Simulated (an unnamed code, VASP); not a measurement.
# Be3Te2Se: VASP beside the unnamed code

```
Be Te Se
1.0
    -1.94851    5.83936    2.74816
     1.94851   -5.83936    2.74816
     1.94851    5.83936   -2.74816
Be Te Se
3 2 1
Direct
  0.60628 0.76300 0.84328
  0.91972 0.76300 0.15672
  0.22495 0.72495 0.50000
  0.66451 0.99954 0.66497
  0.33457 0.99954 0.33503
  0.99997 0.99997 0.00000
```

Alike in both runs: functional PBE; k mesh 8 × 8 × 8; occupations gaussian, width 0.02 eV; no spin polarisation.

The unnamed code relaxed the structure, and its values are those at the end. VASP's run is a single point on that final structure, the one shown.

|  | VASP | unnamed code |
| --- | --- | --- |
| version | VASP 6.6.1 | unnamed code |
| potentials or method | VASP PAW PBE potentials, release 64 (Be, Te, Se) | scalar-relativistic, plane waves, PAW |
| plane-wave cutoff (eV) | 600 | 420 |
| valence electrons in the cell | 24 | 54 |

```csv
,VASP,unnamed code,unnamed code less VASP
gap on the k mesh at the Fermi level (eV),1.94,1.95,+0.013
least direct gap on the mesh (eV),2.09,2.10,+0.012
pressure (GPa),0.1,0.0,-0.15
rms of the force components (eV/Å),0.005,0.003,-0.0019
```

VASP's potentials hold 24 valence electrons a cell and the unnamed code's 54, so a difference there can come from the potentials and not from the codes.

Spin-orbit coupling is off throughout.

Cost of the runs:

- unnamed code: 71 s of wall time on 1 thread of an Intel Xeon 6975P-C (Granite Rapids), started by `dft run input.yaml --threads 1 --pin off --max-ram 2560MiB --backend cpu --events-out ev --progress --plain --runs-dir out`.

Each time is that of a single run on a host shared with other jobs, which can slow it. The unnamed code's time covers its whole relaxation, of 4 steps. The unnamed code was a development build. These times show the scale of the cost.
